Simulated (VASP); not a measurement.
# SiH5F in VASP: single point with r2SCAN+D3(BJ)

Aim: the single point of SiH5F with r2SCAN+D3(BJ).

Program: VASP 6.6.1. These are calculated values, not measurements. Logs are shortened: lines on timing, memory, paths and dates and some standing lists are left out, and cuts for length are marked.

### Step 1. The cell of the first run

The cell holds a disordered packing, 28 atoms: a = 8.685 Å, b = 8.685 Å, c = 8.685 Å, α = 90.00°, β = 90.00°, γ = 90.00°.

### Step 2. Single point, r2SCAN+D3(BJ)

The input, POSCAR:

```
SiH5F
1.0
    8.6854290000      0.0000000000      0.0000000000
    0.0000000000      8.6854290000      0.0000000000
    0.0000000000      0.0000000000      8.6854290000
Si H F
4 20 4
Direct
    0.4800568861     -0.0026711404      0.2959439309
    0.7182374066      0.8109904531      0.8480985798
    0.4977877316      0.3630102785      0.8883268748
    0.7568307795      0.5109361898      0.3180384066
    0.3359995229      0.0233609647      0.3642652539
    0.5030379041     -0.1307016614      0.2003815816
    0.5037977974      0.1505855381      0.2083719756
    0.5943172180     -0.0138738110      0.4121615639
    0.7747343280      0.8670613737      0.9820700854
    0.5538010846      0.8228724223      0.8159758142
    0.7908647921      0.9068866949      0.7177423245
    0.7506364971      0.6546826875      0.8276275127
    0.4385851292      0.4797229935      0.9924437814
    0.3933829866      0.2291654218      0.8959488357
    0.4831310002      0.4204052557      0.7350471692
    0.6552929049      0.3250040959      0.9447662286
    0.9226717529      0.4863202497      0.3228050106
    0.6802657647      0.3639428749      0.3125925041
    0.6999078572      0.5781637269      0.4691535674
    0.7234990926      0.6004078785      0.1688114657
    0.9596877713      0.0560248665      0.1529688401
    1.0206634583      0.3249925824      0.1496874823
    0.4050346851      0.3032895669      0.2765551362
    0.0542057278      1.1221667922      0.9444899037
    0.8998634379      0.0803759952      0.2386180349
    1.0306572076      0.3233922009      0.0439701942
    0.3400753146      0.3752721944      0.3187292188
    0.0538488082      1.0187982655      0.9796982970
```

The input, INCAR.step1:

```
SYSTEM = SiH5F
PREC     = Accurate       ! precision mode
ENCUT    = 580            ! plane-wave cutoff, eV
ISMEAR   = -1             ! smearing method
SIGMA    = 0.05           ! smearing width, eV
LREAL    = .False.        ! projectors in reciprocal space
LASPH    = .True.         ! aspherical terms in the spheres
NELM     = 120            ! most SCF steps
NBANDS   = 52             ! bands
GGA      = PE             ! functional
ALGO     = Normal         ! electronic algorithm
EDIFF    = 1E-5           ! SCF threshold, eV
LWAVE    = .True.         ! write WAVECAR
LCHARG   = .False.        ! write CHGCAR
GGA_COMPAT= .False.
```

The input, INCAR.step2:

```
SYSTEM = SiH5F
PREC     = Accurate       ! precision mode
ENCUT    = 580            ! plane-wave cutoff, eV
EDIFF    = 1E-6           ! SCF threshold, eV
ISMEAR   = -1             ! smearing method
SIGMA    = 0.05           ! smearing width, eV
LREAL    = .False.        ! projectors in reciprocal space
LASPH    = .True.         ! aspherical terms in the spheres
NELM     = 120            ! most SCF steps
ALGO     = Normal         ! electronic algorithm
ISIF     = 2              ! what is computed and relaxed
LWAVE    = .False.        ! write WAVECAR
LCHARG   = .True.         ! write CHGCAR
METAGGA  = R2SCAN         ! meta-GGA
LMIXTAU  = .True.       
IVDW     = 12             ! dispersion correction
VDW_S6   = 1.0          
VDW_S8   = 0.78981345   
VDW_A1   = 0.49484001   
VDW_A2   = 5.73083694   
LELF     = .True.         ! ELF
LVHAR    = .True.       
NBANDS   = 52             ! bands
ISTART   = 1            
GGA_COMPAT= .False.
```

The input, KPOINTS:

```
Automatic mesh
0
Gamma
  1 1 1
  0 0 0
```

Potentials or basis: VASP PAW PBE potentials, release 64 (Si, H, F).

Run with:

```bash
$ cat potpaw_PBE.64/Si/POTCAR potpaw_PBE.64/H/POTCAR potpaw_PBE.64/F/POTCAR > POTCAR
$ cp INCAR.step1 INCAR
$ mpirun -np 1 vasp_gam > vasp.out
$ cp INCAR.step2 INCAR
$ mpirun -np 1 vasp_gam > vasp.out
```

OUTCAR:

```text
SYSTEM = SiH5F
   PREC = Accurate
   ENCUT = 580
   EDIFF = 1E-6
   ISMEAR = -1
   LREAL = .False.
   LASPH = .True.
   NELM = 120
   ISIF = 2
   METAGGA = R2SCAN
   IVDW = 12
   ISTART = 1
 IVDW          = 12

 ion  position               nearest neighbor table
   1  0.480  0.997  0.296-   6 1.40   5 1.40   8 1.42   7 1.55
   2  0.718  0.811  0.848-   9 1.35  12 1.40  10 1.46  11 1.54
   3  0.498  0.363  0.888-  15 1.43  13 1.45  14 1.48  16 1.49
   4  0.757  0.511  0.318-  18 1.44  17 1.46  19 1.52  20 1.54
   5  0.336  0.023  0.364-   1 1.40
   6  0.503  0.869  0.200-   1 1.40
   7  0.504  0.151  0.208-   1 1.55
   8  0.594  0.986  0.412-   1 1.42
   9  0.775  0.867  0.982-   2 1.35
  10  0.554  0.823  0.816-   2 1.46
[... 16 lines left out ...]
  27  0.340  0.375  0.319-  23 0.92
  28  0.054  0.019  0.980-  24 0.95

  LATTYP: Found a simple cubic cell.
 ALAT       =     8.6854290000

  Lattice vectors:

 A1 = (   8.6854290000,   0.0000000000,   0.0000000000)
 A2 = (   0.0000000000,   8.6854290000,   0.0000000000)
 A3 = (   0.0000000000,   0.0000000000,   8.6854290000)

Analysis of symmetry for initial positions (statically):
=====================================================================
 Subroutine PRICEL returns:
 Original cell was already a primitive cell.

 Routine SETGRP: Setting up the symmetry group for a
 simple cubic supercell.

 Subroutine GETGRP returns: Found  1 space group operations
 (whereof  1 operations were pure point group operations)
 out of a pool of 48 trial point group operations.

The static configuration has the point symmetry C_1 .

Analysis of symmetry for dynamics (positions and initial velocities):
=====================================================================
 Subroutine PRICEL returns:
 Original cell was already a primitive cell.

 Routine SETGRP: Setting up the symmetry group for a
 simple cubic supercell.

 Subroutine GETGRP returns: Found  1 space group operations
 (whereof  1 operations were pure point group operations)
 out of a pool of 48 trial point group operations.

The dynamic configuration has the point symmetry C_1 .

 Subroutine INISYM returns: Found  1 space group operations
 (whereof  1 operations are pure point group operations),
 and found     1 'primitive' translations

----------------------------------------------------------------------------------------

                                     Primitive cell

  volume of cell :     655.1999

  direct lattice vectors                    reciprocal lattice vectors
     8.685429000  0.000000000  0.000000000     0.115135361  0.000000000  0.000000000
     0.000000000  8.685429000  0.000000000     0.000000000  0.115135361  0.000000000
     0.000000000  0.000000000  8.685429000     0.000000000  0.000000000  0.115135361

  length of vectors
     8.685429000  8.685429000  8.685429000     0.115135361  0.115135361  0.115135361

  position of ions in fractional coordinates (direct lattice)
     0.480056886  0.997328860  0.295943931
     0.718237407  0.810990453  0.848098580
     0.497787732  0.363010278  0.888326875
     0.756830779  0.510936190  0.318038407
     0.335999523  0.023360965  0.364265254
     0.503037904  0.869298339  0.200381582
[... 20 lines left out ...]
     0.340075315  0.375272194  0.318729219
     0.053848808  0.018798266  0.979698297

  ion indices of the primitive-cell ions
   primitive index   ion index
                 1           1
                 2           2
                 3           3
                 4           4
                 5           5
                 6           6
[... 20 lines left out ...]
                27          27
                28          28

----------------------------------------------------------------------------------------

 KPOINTS: Automatic mesh

Automatic generation of k-mesh.
 Grid dimensions read from file:
 generate k-points for:    1    1    1

 Generating k-lattice:

  Cartesian coordinates                     Fractional coordinates (reciprocal lattice)
     0.115135361  0.000000000  0.000000000     1.000000000  0.000000000  0.000000000
     0.000000000  0.115135361  0.000000000     0.000000000  1.000000000  0.000000000
     0.000000000  0.000000000  0.115135361     0.000000000  0.000000000  1.000000000

  Length of vectors
     0.115135361  0.115135361  0.115135361

  Shift w.r.t. Gamma in fractional coordinates (k-lattice)
     0.000000000  0.000000000  0.000000000

 Subroutine IBZKPT returns following result:
 ===========================================

 Found      1 irreducible k-points:

 Following reciprocal coordinates:
            Coordinates               Weight
  0.000000  0.000000  0.000000      1.000000
   k-points           NKPTS =      1   k-points in BZ     NKDIM =      1   number of bands    NBANDS=     52
   number of dos      NEDOS =    301   number of ions     NIONS =     28
   total plane-waves  NPLWV = 343000
   dimension x,y,z NGX =    70 NGY =   70 NGZ =   70
   dimension x,y,z NGXF=   140 NGYF=  140 NGZF=  140
   ions per type =               4  20   4
   NGX,Y,Z   is equivalent  to a cutoff of  13.40, 13.40, 13.40 a.u.
   NGXF,Y,Z  is equivalent  to a cutoff of  26.80, 26.80, 26.80 a.u.
 SYSTEM =  SiH5F
   PREC   = accura    normal or accurate (medium, high low for compatibility)
   ISTART =      1    job   : 0-new  1-cont  2-samecut
   ICHARG =      0    charge: 1-file 2-atom 10-const
   ISPIN  =      1    spin polarized calculation?
   LNONCOLLINEAR =      F non collinear calculations
   LSORBIT =      F    spin-orbit coupling
   LASPH  =      T    aspherical Exc in radial PAW
   ENCUT  =  580.0 eV  42.63 Ry    6.53 a.u.  17.06 17.06 17.06*2*pi/ulx,y,z
   NELM   =    120;   NELMIN=  2; NELMDL=  0     # of ELM steps
   EDIFF  = 0.1E-05   stopping-criterion for ELM
   LREAL  =      F    real-space projection
   EDIFFG = 0.1E-04   stopping-criterion for IOM
   NSW    =      0    number of steps for IOM
   IBRION =     -1    ionic relax: 0-MD 1-quasi-New 2-CG
   NFREE  =      0    steps in history (QN), initial steepest desc. (CG)
   ISIF   =      2    stress and relaxation
   ISYM   =      2    0-nonsym 1-usesym 2-fastsym
   POTIM  = 0.5000    time-step for ionic-motion
   TEBEG  =    0.0;   TEEND  =   0.0 temperature during run
   PSTRESS=    0.0 pullay stress
   NELECT =      64.0000    total number of electrons
   NUPDOWN=      -1.0000    fix difference up-down
   EMIN   =  10.00;   EMAX   =-10.00  energy-range for DOS
   EFERMI =   0.00;   METHOD = LEGACY
   ISMEAR =    -1;   SIGMA  =   0.05  broadening in eV -4-tet -1-fermi 0-gaus
   EFERMI_NEDOS =   21; number of points for ismear=-14 and -15
   IALGO  =     38    algorithm
   IMIX   =      4    mixing-type and parameters
     AMIX     =   0.40;   BMIX     =  1.00
     AMIX_MAG =   1.60;   BMIX_MAG =  1.00
  volume/ion in A,a.u.               =      23.40       157.91
  Fermi-wavevector in a.u.,A,eV,Ry     =   0.753952  1.424762  7.734140  0.568443
  Thomas-Fermi vector in A             =   1.851508
   LORBIT       =      0    0 simple, 1 ext, 2 COOP (PROOUT), +10 PAW based schemes
   METAGGA = R2SCAN    functional components
   LHFCALC =     F    Hartree Fock is set to
   AEXX    =    0.0000 exact exchange contribution
   IVDW    =    12    specifies the selected vdW correction
   LEPSILON=     F    determine dielectric tensor
   LRPA    =     F    only Hartree local field effects (RPA)
 non-spin polarized calculation
  energy-cutoff  :      580.00
  volume of cell :      655.20
 maximum number of plane-waves:     10360
 NGX is ok and might be reduce to    70
   NGX = 35   NGY = 35   NGZ = 35

 number of electron      64.0000008 magnetization

 Free energy of the ion-electron system (eV)
  ---------------------------------------------------
  ext. energy  EPLUGINS =         0.00000000
  ---------------------------------------------------
  free energy    TOTEN  =      -127.48720926 eV

  energy without entropy =     -127.48720926  energy(sigma->0) =     -127.48720926

 E-fermi :  -5.0092     XC(G=0):  -4.3404

 val. band max:       -6.2501829557   @ k =   0.0000   0.0000   0.0000
 cond. band min:       0.7967488755   @ k =   0.0000   0.0000   0.0000
 fundamental gap:      7.0469318312
 Fermi energy:        -5.0091638808

 k-point     1 :       0.0000    0.0000    0.0000
  band No.  band energies     occupation
      1     -30.5406      2.00000
      2     -30.3074      2.00000
      3     -29.5270      2.00000
      4     -29.3579      2.00000
      5     -12.9284      2.00000
      6     -12.5772      2.00000
[... 36 lines left out ...]
     43       2.9074      0.00000
     44       3.0133      0.00000
 [bands above 44 left out]

------------------------ aborting loop because EDIFF is reached ----------------------------------------

 Edisp (eV)   -0.36081

 E8    (eV) :    -0.0747

  FORCE on cell =-STRESS in cart. coord.  units (eV):
  Direction    XX          YY          ZZ          XY          YZ          ZX
  --------------------------------------------------------------------------------------
  -------------------------------------------------------------------------------------
  Total       4.27445     3.31756     3.85064    -0.90603     4.33125     0.39039
  in kB      10.45242     8.11252     9.41606    -2.21555    10.59132     0.95463
  external pressure =        9.33 kB  Pullay stress =        0.00 kB

 VOLUME and BASIS-vectors are now :
 -----------------------------------------------------------------------------
  energy-cutoff  :      580.00
  volume of cell :      655.20
      direct lattice vectors                 reciprocal lattice vectors
     8.685429000  0.000000000  0.000000000     0.115135361  0.000000000  0.000000000
     0.000000000  8.685429000  0.000000000     0.000000000  0.115135361  0.000000000
     0.000000000  0.000000000  8.685429000     0.000000000  0.000000000  0.115135361

 POSITION                                       TOTAL-FORCE (eV/Angst)
 -----------------------------------------------------------------------------------
      4.16950      8.66223      2.57040         0.821695      2.087667     -0.559471
      6.23820      7.04380      7.36610        -0.626354      1.083175     -3.562504
      4.32350      3.15290      7.71550        -0.030684     -0.468096      0.832108
      6.57340      4.43770      2.76230        -0.595455      0.936446     -0.117339
      2.91830      0.20290      3.16380        -1.584740     -0.212785      0.586356
      4.36910      7.55023      1.74040        -0.197999     -1.179862     -1.147863
[... 20 lines left out ...]
      2.95370      3.25940      2.76830        -0.758523      0.808513      0.433007
      0.46770      0.16327      8.50910        -0.038625      0.548236     -0.078032
 -----------------------------------------------------------------------------------
    total drift:                               -0.000977      0.000424      0.000202

  FREE ENERGIE OF THE ION-ELECTRON SYSTEM (eV)
  ---------------------------------------------------
  free  energy   TOTEN  =      -127.8480159322 eV

  energy  without entropy=     -127.8480159322  energy(sigma->0) =     -127.84801593
```

Wall time 6.9 min (1 thread of Intel Xeon (Emerald Rapids), shared host); peak memory 0.79 GiB.

What came out:

```yaml
Free_energy: -127.8480 eV
Pressure: 0.9 GPa
Largest_force: 3.776 eV/Å
Dispersion_energy_per_atom: -0.013 eV
```

Forces in eV/Å, atoms in the order of the input:
```
Si   0.822  2.088 -0.559
Si  -0.626  1.083 -3.563
Si  -0.031 -0.468  0.832
Si  -0.595  0.936 -0.117
H   -1.585 -0.213  0.586
H   -0.198 -1.180 -1.148
H    0.110 -0.801  0.174
H    0.853  0.082  0.940
H    0.720  1.006  2.696
H   -0.543  0.226  0.382
H   -0.198 -0.568  0.627
H    0.616 -1.748 -0.137
H   -0.219  0.394  0.379
H    0.062 -0.237  0.131
H    0.299  0.365 -1.017
H   -0.097 -0.078 -0.350
H    0.518 -0.061  0.096
H   -0.260 -0.735 -0.238
H    0.323  0.154 -0.718
H    0.034 -0.297  0.973
H    0.258 -0.364 -0.539
H   -0.094  0.001  0.830
H    0.698 -0.814 -0.449
H    0.042 -0.334  0.289
F   -0.221  0.281  0.425
F    0.109 -0.076 -0.882
F   -0.759  0.809  0.433
F   -0.039  0.548 -0.078
```

Caveat: the k points lie up to 0.72 Å⁻¹ apart; the PAW data sets were made with another functional, which shifts forces and pressure a little.
